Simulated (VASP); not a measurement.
# Cr (Im-3m) in VASP: a series of runs

Cr is run at these levels: PBE; tasks: single point.

Everything below comes from runs of VASP 6.6.1. Logs are shortened: lines on timing, memory, paths and dates and some standing lists are left out, and cuts for length are marked.

### Step 1. The cell of the first run

Symmetry: Im-3m, No. 229, cubic system. The conventional cell has a = 2.849 Å, b = 2.849 Å, c = 2.849 Å, α = 90.00°, β = 90.00°, γ = 90.00°. Cr (site symmetry m-3m) has 14 Cr at 2.47 to 2.85 Å within 3.3 Å.

### Step 2. Single point, PBE

The input, INCAR:

```
SYSTEM = Cr
PREC = Accurate ; ENCUT = 520
EDIFF = 1E-6 ; ISMEAR = -1
SIGMA = 0.01 ; LREAL = .False.
LASPH = .True. ; NELM = 80
ALGO = Normal ; ISIF = 2
LWAVE = .False. ; LCHARG = .False.
GGA = PE ; NBANDS = 12
```

The input, KPOINTS:

```
regular mesh
0
Gamma
  15 15 15
  0 0 0
```

The input, POSCAR:

```
Cr
1.0
   -1.4243177237      1.4243177237      1.4243177237
    1.4243177237     -1.4243177237      1.4243177237
    1.4243177237      1.4243177237     -1.4243177237
Cr
1
Direct
    0.0000000000      0.0000000000      0.0000000000
```

Potentials or basis: VASP PAW PBE potentials, release 64 (Cr_pv).

Started as:

```sh
cat potpaw_PBE.64/Cr_pv/POTCAR > POTCAR
mpirun -np 1 vasp_std > vasp.out
```

OUTCAR:

```text
SYSTEM = Cr
   PREC = Accurate
   ENCUT = 520
   EDIFF = 1E-6
   ISMEAR = -1
   LREAL = .False.
   LASPH = .True.
   NELM = 80
   ISIF = 2
   GGA = PE

 ion  position               nearest neighbor table
   1  0.000  0.000  0.000-

  LATTYP: Found a body centered cubic cell.
 ALAT       =     2.8486354474

  Lattice vectors:

 A1 = (  -1.4243177237,   1.4243177237,   1.4243177237)
 A2 = (   1.4243177237,  -1.4243177237,   1.4243177237)
 A3 = (   1.4243177237,   1.4243177237,  -1.4243177237)

Analysis of symmetry for initial positions (statically):
=====================================================================
 Subroutine PRICEL returns:
 Original cell was already a primitive cell.

 Routine SETGRP: Setting up the symmetry group for a
 body centered cubic supercell.

 Subroutine GETGRP returns: Found 48 space group operations
 (whereof 48 operations were pure point group operations)
 out of a pool of 48 trial point group operations.

The static configuration has the point symmetry O_h .

Analysis of symmetry for dynamics (positions and initial velocities):
=====================================================================
 Subroutine PRICEL returns:
 Original cell was already a primitive cell.

 Routine SETGRP: Setting up the symmetry group for a
 body centered cubic supercell.

 Subroutine GETGRP returns: Found 48 space group operations
 (whereof 48 operations were pure point group operations)
 out of a pool of 48 trial point group operations.

The dynamic configuration has the point symmetry O_h .

 Subroutine INISYM returns: Found 48 space group operations
 (whereof 48 operations are pure point group operations),
 and found     1 'primitive' translations

----------------------------------------------------------------------------------------

                                     Primitive cell

  volume of cell :      11.5579

  direct lattice vectors                    reciprocal lattice vectors
    -1.424317724  1.424317724  1.424317724     0.000000000  0.351045270  0.351045270
     1.424317724 -1.424317724  1.424317724     0.351045270  0.000000000  0.351045270
     1.424317724  1.424317724 -1.424317724     0.351045270  0.351045270  0.000000000

  length of vectors
     2.466990664  2.466990664  2.466990664     0.496452982  0.496452982  0.496452982

[... 77 lines left out ...]
   NELM   =     80;   NELMIN=  2; NELMDL= -5     # of ELM steps
   EDIFF  = 0.1E-05   stopping-criterion for ELM
   LREAL  =      F    real-space projection
   EDIFFG = 0.1E-04   stopping-criterion for IOM
   NSW    =      0    number of steps for IOM
   IBRION =     -1    ionic relax: 0-MD 1-quasi-New 2-CG
   NFREE  =      0    steps in history (QN), initial steepest desc. (CG)
   ISIF   =      2    stress and relaxation
   ISYM   =      2    0-nonsym 1-usesym 2-fastsym
   POTIM  = 0.5000    time-step for ionic-motion
   TEBEG  =    0.0;   TEEND  =   0.0 temperature during run
   PSTRESS=    0.0 pullay stress
   NELECT =      12.0000    total number of electrons
   NUPDOWN=      -1.0000    fix difference up-down
   EMIN   =  10.00;   EMAX   =-10.00  energy-range for DOS
   EFERMI =   0.00;   METHOD = LEGACY
   ISMEAR =    -1;   SIGMA  =   0.01  broadening in eV -4-tet -1-fermi 0-gaus
   EFERMI_NEDOS =   21; number of points for ismear=-14 and -15
   IALGO  =     38    algorithm
   IMIX   =      4    mixing-type and parameters
     AMIX     =   0.40;   BMIX     =  1.00
     AMIX_MAG =   1.60;   BMIX_MAG =  1.00
  volume/ion in A,a.u.               =      11.56        78.00
  Fermi-wavevector in a.u.,A,eV,Ry     =   1.657709  3.132616 37.388811  2.748000
  Thomas-Fermi vector in A             =   2.745415
   LORBIT       =      0    0 simple, 1 ext, 2 COOP (PROOUT), +10 PAW based schemes
   GGA     = PE    functional components
   LHFCALC =     F    Hartree Fock is set to
   AEXX    =    0.0000 exact exchange contribution
   IVDW    =     0    specifies the selected vdW correction
   LEPSILON=     F    determine dielectric tensor
   LRPA    =     F    only Hartree local field effects (RPA)
 non-spin polarized calculation
  energy-cutoff  :      520.00
  volume of cell :       11.56
 maximum number of plane-waves:       324
   NGX =  9   NGY =  9   NGZ =  9

 number of electron      11.9999993 magnetization

 Free energy of the ion-electron system (eV)
  ---------------------------------------------------
  ext. energy  EPLUGINS =         0.00000000
  ---------------------------------------------------
  free energy    TOTEN  =        -9.50903140 eV

  energy without entropy =       -9.50840691  energy(sigma->0) =       -9.50871915

 E-fermi :  10.9889     XC(G=0): -13.6674

 val. band max:       10.9861288257   @ k =   0.0667   0.0667   0.0667
 cond. band min:      10.9933063248   @ k =  -0.2667   0.3333   0.1333
 fundamental gap:      0.0071774991
 Fermi energy:        10.9889288382

 k-point     1 :       0.0000    0.0000    0.0000
  band No.  band energies     occupation
      1     -31.7400      2.00000
      2     -31.7400      2.00000
      3     -31.7400      2.00000
      4       3.1096      2.00000
      5      10.0706      2.00000
      6      10.0706      2.00000
      7      10.0706      2.00000
      8      12.1243      0.00000
      9      12.1243      0.00000
     10      18.1045      0.00000
     11      33.2594      0.00000
     12      33.2594      0.00000
[... 331 lines left out ...]
 k-point    24 :       0.4000    0.2000    0.0000
  band No.  band energies     occupation
      1     -32.5408      2.00000
      2     -32.1572      2.00000
      3     -31.8310      2.00000
      4       7.4332      2.00000
      5       8.6234      2.00000
      6       9.8499      2.00000
      7      12.0748      0.00000
      8      12.7172      0.00000
      9      16.6785      0.00000
     10      18.0974      0.00000
     11      20.8069      0.00000
     12      24.8675      0.00000

 [... further k-points ...]
[... 5 lines left out ...]
  --------------------------------------------------------------------------------------
  -------------------------------------------------------------------------------------
  Total       -0.0635645     -0.0635645     -0.0635645     -0.0000000      0.0000000      0.0000000
  in kB       -8.8113956     -8.8113956     -8.8113956     -0.0000000      0.0000000      0.0000000
  external PRESSURE =      -8.8113956 kB  Pullay stress =       0.0000000 kB

 VOLUME and BASIS-vectors are now :
 -----------------------------------------------------------------------------
  energy-cutoff  :      520.00
  volume of cell :       11.56
      direct lattice vectors                 reciprocal lattice vectors
    -1.424317724  1.424317724  1.424317724     0.000000000  0.351045270  0.351045270
     1.424317724 -1.424317724  1.424317724     0.351045270  0.000000000  0.351045270
     1.424317724  1.424317724 -1.424317724     0.351045270  0.351045270  0.000000000

 POSITION                                       TOTAL-FORCE (eV/Angst)
 -----------------------------------------------------------------------------------
      0.00000      0.00000      0.00000        -0.000000     -0.000000     -0.000000
 -----------------------------------------------------------------------------------
    total drift:                                0.000000      0.000000      0.000000

  FREE ENERGIE OF THE ION-ELECTRON SYSTEM (eV)
  ---------------------------------------------------
  free  energy   TOTEN  =        -9.5090313975 eV

  energy  without entropy=       -9.5084069107  energy(sigma->0) =       -9.50871915
```

OSZICAR:

```text
N       E                     dE             d eps       ncg     rms          rms(c)
DAV:   1     0.792396174669E+02    0.79240E+02   -0.71520E+03  2928   0.120E+03
DAV:   2    -0.996620322148E+01   -0.89206E+02   -0.85858E+02  2952   0.295E+02
DAV:   3    -0.111824590355E+02   -0.12163E+01   -0.12061E+01  3240   0.412E+01
DAV:   4    -0.111888091353E+02   -0.63501E-02   -0.63499E-02  3020   0.296E+00
DAV:   5    -0.111888834428E+02   -0.74307E-04   -0.74310E-04  3156   0.298E-01    0.129E+01
DAV:   6    -0.953541789223E+01    0.16535E+01   -0.43604E+00  3024   0.354E+01    0.201E+00
DAV:   7    -0.951897884546E+01    0.16439E-01   -0.57910E-02  2936   0.332E+00    0.107E+00
DAV:   8    -0.950982823441E+01    0.91506E-02   -0.34586E-03  3208   0.924E-01    0.242E-01
DAV:   9    -0.950908344574E+01    0.74479E-03   -0.11752E-03  2952   0.565E-01    0.824E-02
DAV:  10    -0.950906614803E+01    0.17298E-04   -0.47948E-04  3036   0.343E-01    0.506E-02
DAV:  11    -0.950903300008E+01    0.33148E-04   -0.10674E-04  2988   0.177E-01    0.473E-03
DAV:  12    -0.950903153341E+01    0.14667E-05   -0.44385E-07  1912   0.919E-03    0.193E-03
DAV:  13    -0.950903139746E+01    0.13595E-06   -0.41411E-08  1460   0.277E-03
   1 F= -.95090314E+01 E0= -.95087192E+01  d E =-.624487E-03
```

Run time: 9.3 s. Hardware: 1 thread of Intel Xeon 6975P-C, shared host; peak memory 0.13 GiB.

Results:

```yaml
Free_energy: -9.5090 eV
Pressure: -0.9 GPa
Band_gap_on_the_k_mesh: zero (band 6 reaches 13.30 eV, above the bottom of band 7 at 10.07 eV)
```

Levels at points of the mesh, in eV from the Fermi level:
| k point | band 4 | band 5 | band 6 | band 7 | band 8 | band 9 |
| --- | --- | --- | --- | --- | --- | --- |
| (0.00, 0.00, 0.00) | -7.88 | -0.92 | -0.92 | -0.92 | 1.14 | 1.14 |

Caveat: the run has no spin polarisation.

### Step 3. Single point, PBE

The input, INCAR:

```
SYSTEM = Cr
  PREC = Accurate
  ENCUT = 520
  EDIFF = 1E-6
  ISMEAR = -1
  SIGMA = 0.03
  LREAL = .FALSE.
  LASPH = .TRUE.
  NELM = 100
  ALGO = Normal
  ISIF = 2
  LWAVE = .FALSE.
  LCHARG = .FALSE.
  GGA = PE
  NBANDS = 12
```

The input, KPOINTS:

```
regular mesh
0
G
  15 15 15
  0 0 0
```

POSCAR is that of step 2.

Potentials or basis: VASP PAW PBE potentials, release 64 (Cr_pv).

Started as:

```sh
cat potpaw_PBE.64/Cr_pv/POTCAR > POTCAR
mpirun -np 1 vasp_std > vasp.out
```

It took 8.6 s on 1 thread of Intel Xeon 6975P-C, shared host; peak memory 0.13 GiB.

Results (log left out):

| Quantity | Value |
| --- | --- |
| Free energy | -9.5109 eV |
| Pressure | -0.8 GPa |
| Band gap on the k mesh | zero (band 6 reaches 13.29 eV, above the bottom of band 7 at 10.07 eV) |

Levels at points of the mesh, in eV from the Fermi level:
```tsv
k point	band 4	band 5	band 6	band 7	band 8	band 9
(0.00, 0.00, 0.00)	-7.87	-0.91	-0.91	-0.91	1.14	1.14
```

Caveat: the run has no spin polarisation. Spin polarisation is off, so any magnetic state and its effect on volume and gap are missing.

### Step 4. Single point, PBE

The input, INCAR:

```
PREC     = Accurate       # precision mode
ENCUT    = 520            # plane-wave cutoff, eV
EDIFF    = 1E-6           # SCF threshold, eV
ISMEAR   = -1             # smearing method
SIGMA    = 0.2            # smearing width, eV
LREAL    = False          # projectors in reciprocal space
LASPH    = True           # aspherical terms in the spheres
NELM     = 80             # most SCF steps
ALGO     = Normal         # electronic algorithm
ISIF     = 2              # what is computed and relaxed
LWAVE    = False          # write WAVECAR
LCHARG   = True           # write CHGCAR
GGA      = PE             # functional
LELF     = True           # ELF
LVHAR    = True         
NBANDS   = 12             # bands
```

The input, KPOINTS:

```
regular mesh
0
Gamma
  15 15 15
```

POSCAR is that of step 3.

Started as:

```sh
cat potpaw_PBE.64/Cr_pv/POTCAR > POTCAR
mpirun -np 1 vasp_std > vasp.out
```

Wall time 9.4 s (1 thread of Intel Xeon 6975P-C, shared host); peak memory 0.13 GiB.

Results (log left out):

```yaml
Free_energy: -9.5667 eV
Pressure: 0.2 GPa
Band_gap_on_the_k_mesh: zero (band 6 reaches 13.30 eV, above the bottom of band 7 at 10.07 eV)
```

Levels at points of the mesh, in eV from the Fermi level:
```
           k point  band 3  band 4  band 5  band 6  band 7  band 8  band 9  band 10
(0.00, 0.00, 0.00)  -42.66   -7.82   -0.85   -0.85   -0.85    1.20    1.20     7.18
```

Caveat: the run has no spin polarisation. Spin polarisation is off, so any magnetic state and its effect on volume and gap are missing.

### Step 5. Overview

```tsv
smearing	gap on the mesh (eV)	pressure (GPa)
fermi-dirac 0.01 eV	none	-0.9
fermi-dirac 0.03 eV	none	-0.8
fermi-dirac 0.2 eV	none	0.2
```

Alike in all rows: task single point; level PBE; potentials or basis VASP PAW PBE potentials, release 64 (Cr_pv); no spin polarisation; cell as given; k mesh 15 × 15 × 15; cutoff (eV) 520.

Every run on the cell as given and a fine mesh finds a metal.

Caveats: the run has no spin polarisation.

Total energies depend on the potentials used, so only differences within one code and one set of settings carry meaning.
